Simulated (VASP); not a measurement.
# SnTeS in VASP: notebook

The runs below take SnTeS through single point, with PBE, r2SCAN.

All numbers are computed with VASP 6.6.1; they aren't measurements. Logs are shortened: lines on timing, memory, paths and dates and some standing lists are left out, and cuts for length are marked.

**1. The cell of the first run**

The cell holds a slab with vacuum, 3 atoms: a = 3.897 Å, b = 3.897 Å, c = 30.149 Å, α = 90.00°, β = 90.00°, γ = 120.00°.

**2. Single point, PBE**

Contents of INCAR:

```
PREC = Accurate
ENCUT = 520
EDIFF = 1E-7
ISMEAR = -1
SIGMA = 0.02
LREAL = False
LASPH = True
NELM = 100
ALGO = Normal
ISIF = 2
LWAVE = False
LCHARG = True
LDIPOL = True
IDIPOL = 3
DIPOL = 0.5 0.5 0.299
GGA = PE
LELF = True
LVHAR = True
LVACPOTAV = True
NBANDS = 20
```

Contents of KPOINTS:

```
Automatic mesh
0
Gamma
  12 12 1
```

Contents of POSCAR:

```
SnTeS
1.0
    3.8970207054      0.0000000000      0.0000000000
   -1.9485103527      3.3749189300      0.0000000000
    0.0000000000      0.0000000000     30.1487448496
Sn S Te
1 1 1
Direct
    0.0000000000      0.0000000000      0.3031135371
    0.3333333333      0.6666666667      0.3496324022
    0.6666666667      0.3333333333      0.2428137311
```

Potentials or basis: VASP PAW PBE potentials, release 64 (Sn_d, S, Te).

Run with:

```console
> cat potpaw_PBE.64/Sn_d/POTCAR potpaw_PBE.64/S/POTCAR potpaw_PBE.64/Te/POTCAR > POTCAR
> mpirun -np 1 vasp_std > vasp.out
```

OUTCAR:

```text
PREC = Accurate
   ENCUT = 520
   EDIFF = 1E-7
   ISMEAR = -1
   LREAL = False
   LASPH = True
   NELM = 100
   ISIF = 2
   GGA = PE

 ion  position               nearest neighbor table
   1  0.000  0.000  0.303-   2 2.65   2 2.65   2 2.65   3 2.89   3 2.89   3 2.89
   2  0.333  0.667  0.350-   1 2.65   1 2.65   1 2.65
   3  0.667  0.333  0.243-   1 2.89   1 2.89   1 2.89

  LATTYP: Found a hexagonal cell.
 ALAT       =     3.8970207054
 C/A-ratio  =     7.7363573685

  Lattice vectors:

 A1 = (   3.8970207054,   0.0000000000,   0.0000000000)
 A2 = (  -1.9485103527,   3.3749189300,   0.0000000000)
 A3 = (   0.0000000000,   0.0000000000,  30.1487448496)

Analysis of symmetry for initial positions (statically):
=====================================================================
 Subroutine PRICEL returns:
 Original cell was already a primitive cell.

 Routine SETGRP: Setting up the symmetry group for a
 hexagonal supercell.

 Subroutine GETGRP returns: Found  6 space group operations
 (whereof  6 operations were pure point group operations)
 out of a pool of 24 trial point group operations.

The static configuration has the point symmetry C_3v.

Analysis of symmetry for dynamics (positions and initial velocities):
=====================================================================
 Subroutine PRICEL returns:
 Original cell was already a primitive cell.

 Routine SETGRP: Setting up the symmetry group for a
 hexagonal supercell.

 Subroutine GETGRP returns: Found  6 space group operations
 (whereof  6 operations were pure point group operations)
 out of a pool of 24 trial point group operations.

The dynamic configuration has the point symmetry C_3v.

 Subroutine INISYM returns: Found  6 space group operations
 (whereof  6 operations are pure point group operations),
 and found     1 'primitive' translations

----------------------------------------------------------------------------------------

                                     Primitive cell

  volume of cell :     396.5202

  direct lattice vectors                    reciprocal lattice vectors
     3.897020705  0.000000000  0.000000000     0.256606284  0.148151707  0.000000000
    -1.948510353  3.374918930  0.000000000     0.000000000  0.296303414  0.000000000
     0.000000000  0.000000000 30.148744850     0.000000000  0.000000000  0.033168877

  length of vectors
     3.897020705  3.897020705 30.148744850     0.296303414  0.296303414  0.033168877

  position of ions in fractional coordinates (direct lattice)
     0.000000000  0.000000000  0.303113537
     0.333333333  0.666666667  0.349632402
     0.666666667  0.333333333  0.242813731

  ion indices of the primitive-cell ions
   primitive index   ion index
                 1           1
                 2           2
                 3           3

----------------------------------------------------------------------------------------

 KPOINTS: Automatic mesh

Automatic generation of k-mesh.
 Grid dimensions read from file:
 generate k-points for:   12   12    1

 Generating k-lattice:

  Cartesian coordinates                     Fractional coordinates (reciprocal lattice)
     0.021383857  0.012345976  0.000000000     0.083333333  0.000000000  0.000000000
     0.000000000  0.024691951  0.000000000     0.000000000  0.083333333  0.000000000
     0.000000000  0.000000000  0.033168877     0.000000000  0.000000000  1.000000000

  Length of vectors
     0.024691951  0.024691951  0.033168877

  Shift w.r.t. Gamma in fractional coordinates (k-lattice)
     0.000000000  0.000000000  0.000000000

 Subroutine IBZKPT returns following result:
 ===========================================

 Found     19 irreducible k-points:

 Following reciprocal coordinates:
            Coordinates               Weight
  0.000000  0.000000  0.000000      1.000000
  0.083333 -0.000000  0.000000      6.000000
  0.166667 -0.000000  0.000000      6.000000
  0.250000 -0.000000  0.000000      6.000000
  0.333333  0.000000  0.000000      6.000000
  0.416667 -0.000000  0.000000      6.000000
[... 11 lines left out ...]
  0.333333  0.250000  0.000000     12.000000
  0.333333  0.333333  0.000000      2.000000
   k-points           NKPTS =     19   k-points in BZ     NKDIM =     19   number of bands    NBANDS=     20
   number of dos      NEDOS =    301   number of ions     NIONS =      3
   total plane-waves  NPLWV = 201600
   dimension x,y,z NGX =    30 NGY =   30 NGZ =  224
   dimension x,y,z NGXF=    60 NGYF=   60 NGZF=  448
   ions per type =               1   1   1
   NGX,Y,Z   is equivalent  to a cutoff of  12.80, 12.80, 12.35 a.u.
   NGXF,Y,Z  is equivalent  to a cutoff of  25.60, 25.60, 24.70 a.u.
 SYSTEM =  unknown system
   PREC   = accura    normal or accurate (medium, high low for compatibility)
   ISTART =      0    job   : 0-new  1-cont  2-samecut
   ICHARG =      2    charge: 1-file 2-atom 10-const
   ISPIN  =      1    spin polarized calculation?
   LNONCOLLINEAR =      F non collinear calculations
   LSORBIT =      F    spin-orbit coupling
   LASPH  =      T    aspherical Exc in radial PAW
   ENCUT  =  520.0 eV  38.22 Ry    6.18 a.u.   7.25  7.25 56.06*2*pi/ulx,y,z
   NELM   =    100;   NELMIN=  2; NELMDL= -5     # of ELM steps
   EDIFF  = 0.1E-06   stopping-criterion for ELM
   LREAL  =      F    real-space projection
   EDIFFG = 0.1E-05   stopping-criterion for IOM
   NSW    =      0    number of steps for IOM
   IBRION =     -1    ionic relax: 0-MD 1-quasi-New 2-CG
   NFREE  =      0    steps in history (QN), initial steepest desc. (CG)
   ISIF   =      2    stress and relaxation
   ISYM   =      2    0-nonsym 1-usesym 2-fastsym
   POTIM  = 0.5000    time-step for ionic-motion
   TEBEG  =    0.0;   TEEND  =   0.0 temperature during run
   PSTRESS=    0.0 pullay stress
   NELECT =      26.0000    total number of electrons
   NUPDOWN=      -1.0000    fix difference up-down
   EMIN   =  10.00;   EMAX   =-10.00  energy-range for DOS
   EFERMI =   0.00;   METHOD = LEGACY
   ISMEAR =    -1;   SIGMA  =   0.02  broadening in eV -4-tet -1-fermi 0-gaus
   EFERMI_NEDOS =   21; number of points for ismear=-14 and -15
   IALGO  =     38    algorithm
   IMIX   =      4    mixing-type and parameters
     AMIX     =   0.40;   BMIX     =  1.00
     AMIX_MAG =   1.60;   BMIX_MAG =  1.00
  volume/ion in A,a.u.               =     132.17       891.95
  Fermi-wavevector in a.u.,A,eV,Ry     =   0.660152  1.247507  5.929435  0.435801
  Thomas-Fermi vector in A             =   1.732511
   LORBIT       =      0    0 simple, 1 ext, 2 COOP (PROOUT), +10 PAW based schemes
   GGA     = PE    functional components
   LHFCALC =     F    Hartree Fock is set to
   AEXX    =    0.0000 exact exchange contribution
   IVDW    =     0    specifies the selected vdW correction
   LEPSILON=     F    determine dielectric tensor
   LRPA    =     F    only Hartree local field effects (RPA)
 non-spin polarized calculation
  energy-cutoff  :      520.00
  volume of cell :      396.52
 maximum number of plane-waves:     10719
 NGX is ok and might be reduce to    30
   NGX = 15   NGY = 15   NGZ =113

 number of electron      26.0000007 magnetization

 dipolmoment           0.000000      0.000000      0.052511 electrons x Angstroem

 Free energy of the ion-electron system (eV)
  ---------------------------------------------------
  ext. energy  EPLUGINS =         0.00000000
  ---------------------------------------------------
  free energy    TOTEN  =       -11.51567429 eV

  energy without entropy =      -11.51358847  energy(sigma->0) =      -11.51463138

 E-fermi :  -2.9673     XC(G=0):  -2.3089

 val. band max:       -2.9746635801   @ k =   0.4167  -0.0000   0.0000
 cond. band min:      -2.9443487451   @ k =   0.0833  -0.0000   0.0000
 fundamental gap:      0.0303148350
 Fermi energy:        -2.9673426143

 k-point     1 :       0.0000    0.0000    0.0000
  band No.  band energies     occupation
      1     -24.7803      2.00000
      2     -24.7803      2.00000
      3     -24.7537      2.00000
      4     -24.7409      2.00000
      5     -24.7409      2.00000
      6     -16.6192      2.00000
[... 12 lines left out ...]
     19       2.1901      0.00000
     20       2.2460      0.00000

 k-point     2 :       0.0833   -0.0000    0.0000
  band No.  band energies     occupation
      1     -24.7826      2.00000
      2     -24.7784      2.00000
      3     -24.7521      2.00000
      4     -24.7421      2.00000
      5     -24.7405      2.00000
      6     -16.5569      2.00000
[... 12 lines left out ...]
     19       2.2803      0.00000
     20       2.3552      0.00000

 k-point     3 :       0.1667   -0.0000    0.0000
  band No.  band energies     occupation
      1     -24.7894      2.00000
      2     -24.7738      2.00000
      3     -24.7489      2.00000
      4     -24.7435      2.00000
      5     -24.7388      2.00000
      6     -16.3761      2.00000
[... 12 lines left out ...]
     19       2.4969      0.00000
     20       2.6747      0.00000

 k-point     4 :       0.2500   -0.0000    0.0000
  band No.  band energies     occupation
      1     -24.7993      2.00000
      2     -24.7691      2.00000
      3     -24.7510      2.00000
      4     -24.7385      2.00000
      5     -24.7347      2.00000
      6     -16.0984      2.00000
[... 314 lines left out ...]
 k-point    18 :       0.3333    0.2500    0.0000
  band No.  band energies     occupation
      1     -24.8032      2.00000
      2     -24.7819      2.00000
      3     -24.7447      2.00000
      4     -24.7331      2.00000
      5     -24.7258      2.00000
      6     -15.2424      2.00000
[... 12 lines left out ...]
     19       4.3259      0.00000
     20       4.6949      0.00000

 k-point    19 :       0.3333    0.3333    0.0000
  band No.  band energies     occupation
      1     -24.7971      2.00000
      2     -24.7885      2.00000
      3     -24.7382      2.00000
      4     -24.7366      2.00000
      5     -24.7281      2.00000
      6     -15.1874      2.00000
[... 12 lines left out ...]
     19       4.3666      0.00000
     20       4.9123      0.00000

------------------------ aborting loop because EDIFF is reached ----------------------------------------

 vacuum level on the upper side and lower side of the slab       (xc-potential included)         0.155        -0.344

  FORCE on cell =-STRESS in cart. coord.  units (eV):
  Direction    XX          YY          ZZ          XY          YZ          ZX
  --------------------------------------------------------------------------------------
  -------------------------------------------------------------------------------------
  Total        0.5662578      0.5662578      1.1463971     -0.0000000      0.0000000      0.0000000
  in kB        2.2880183      2.2880183      4.6321262     -0.0000000      0.0000000      0.0000000
  external PRESSURE =       3.0693876 kB  Pullay stress =       0.0000000 kB

 VOLUME and BASIS-vectors are now :
 -----------------------------------------------------------------------------
  energy-cutoff  :      520.00
  volume of cell :      396.52
      direct lattice vectors                 reciprocal lattice vectors
     3.897020705  0.000000000  0.000000000     0.256606284  0.148151707  0.000000000
    -1.948510353  3.374918930  0.000000000     0.000000000  0.296303414  0.000000000
     0.000000000  0.000000000 30.148744850     0.000000000  0.000000000  0.033168877

 POSITION                                       TOTAL-FORCE (eV/Angst)
 -----------------------------------------------------------------------------------
      0.00000      0.00000      9.13849         0.000000      0.000000      0.249348
     -0.00000      2.24995     10.54098        -0.000000     -0.000000      0.220811
      1.94851      1.12497      7.32053        -0.000000     -0.000000     -0.470158
 -----------------------------------------------------------------------------------
    total drift:                                0.000000      0.000000      0.001154

  FREE ENERGIE OF THE ION-ELECTRON SYSTEM (eV)
  ---------------------------------------------------
  free  energy   TOTEN  =       -11.5156742938 eV

  energy  without entropy=      -11.5135884716  energy(sigma->0) =      -11.51463138

 vacuum level on the upper side and lower side of the slab         2.662         1.939
```

Wall time 5.9 min (1 thread of Intel Xeon Platinum 8259CL at 2.50GHz (Skylake/Cascade Lake), shared host); peak memory 0.59 GiB.

What came out:

- Free energy: -11.5157 eV
- Largest force: 0.470 eV/Å
- Band gap on the k mesh: zero (bands 13 and 14 overlap by 0.25 eV)
- Work function of the upper face: 5.63 eV
- Work function of the lower face: 4.91 eV

Forces in eV/Å, atoms in the order of the input:
```
Sn   0.000  0.000  0.249
S    0.000  0.000  0.221
Te   0.000  0.000 -0.470
```

Levels at points of the mesh, in eV from the Fermi level:
```tsv
k point	band 9	band 10	band 11	band 12	band 13	band 14	band 15	band 16	band 17	band 18
(0.00, 0.00, 0.00)	-1.87	-1.87	-1.79	0.09	0.09	0.54	2.89	3.65	3.65	4.48
(0.50, 0.00, 0.00)	-4.96	-3.10	-2.89	-1.37	-0.74	-0.15	3.31	4.30	4.72	4.83
```

Caveat: spin-orbit coupling is left out, which moves the levels of the heavy elements.

**3. Single point, r2SCAN**

POSCAR is that of step 2.

Contents of INCAR.step1:

```
SYSTEM = SnTeS
PREC = Accurate
ENCUT = 520
ISMEAR = -1
SIGMA = 0.02
LREAL = .FALSE.
LASPH = .TRUE.
NELM = 60
LDIPOL = .TRUE.
IDIPOL = 3
DIPOL = 0.5 0.5 0.299
NBANDS = 20
GGA = PE
ALGO = Normal
EDIFF = 1E-4
LWAVE = .TRUE.
LCHARG = .FALSE.
```

Contents of INCAR.step2:

```
SYSTEM = SnTeS
PREC = Accurate
ENCUT = 520
EDIFF = 1E-7
ISMEAR = -1
SIGMA = 0.02
LREAL = .FALSE.
LASPH = .TRUE.
NELM = 60
ALGO = Normal
ISIF = 2
LWAVE = .FALSE.
LCHARG = .TRUE.
LDIPOL = .TRUE.
IDIPOL = 3
DIPOL = 0.5 0.5 0.299
METAGGA = R2SCAN
LMIXTAU = .TRUE.
LELF = .TRUE.
LVHAR = .TRUE.
LVACPOTAV = .TRUE.
NBANDS = 20
ISTART = 1
```

Contents of KPOINTS:

```
regular mesh
0
G
  12 12 1
  0 0 0
```

Potentials or basis: VASP PAW PBE potentials, release 64 (Sn_d, S, Te).

Run with:

```console
> cat potpaw_PBE.64/Sn_d/POTCAR potpaw_PBE.64/S/POTCAR potpaw_PBE.64/Te/POTCAR > POTCAR
> cp INCAR.step1 INCAR
> mpirun -np 1 vasp_std > vasp.out
> cp INCAR.step2 INCAR
> mpirun -np 1 vasp_std > vasp.out
```

Run time: 30 min. Hardware: 1 thread of Intel Xeon Platinum 8259CL at 2.50GHz (Skylake/Cascade Lake), shared host; peak memory 0.64 GiB.

The run converged. Its results:

* Free energy: -58.7390 eV
* Largest force: 0.019 eV/Å
* Band gap on the k mesh: zero (bands 13 and 14 overlap by 0.09 eV)
* Work function of the upper face: 5.74 eV
* Work function of the lower face: 5.05 eV

Forces on the atoms (eV/Å):
```
Sn   0.000  0.000  0.011
S    0.000  0.000  0.008
Te   0.000  0.000 -0.019
```

Levels at points of the mesh, in eV from the Fermi level:
```
           k point  band 9  band 10  band 11  band 12  band 13  band 14  band 15  band 16  band 17  band 18
(0.00, 0.00, 0.00)   -2.10    -2.10    -1.96     0.04     0.04     0.76     3.32     3.87     3.87     4.96
(0.50, 0.00, 0.00)   -5.21    -3.35    -3.08    -1.51    -0.84    -0.05     3.64     4.67     5.08     5.13
```

Caveat: the PAW data sets were made with another functional, which shifts forces and pressure a little; spin-orbit coupling is left out, which moves the levels of the heavy elements.

The gap in the log of VASP goes by the Fermi energy; the results here count the filled bands.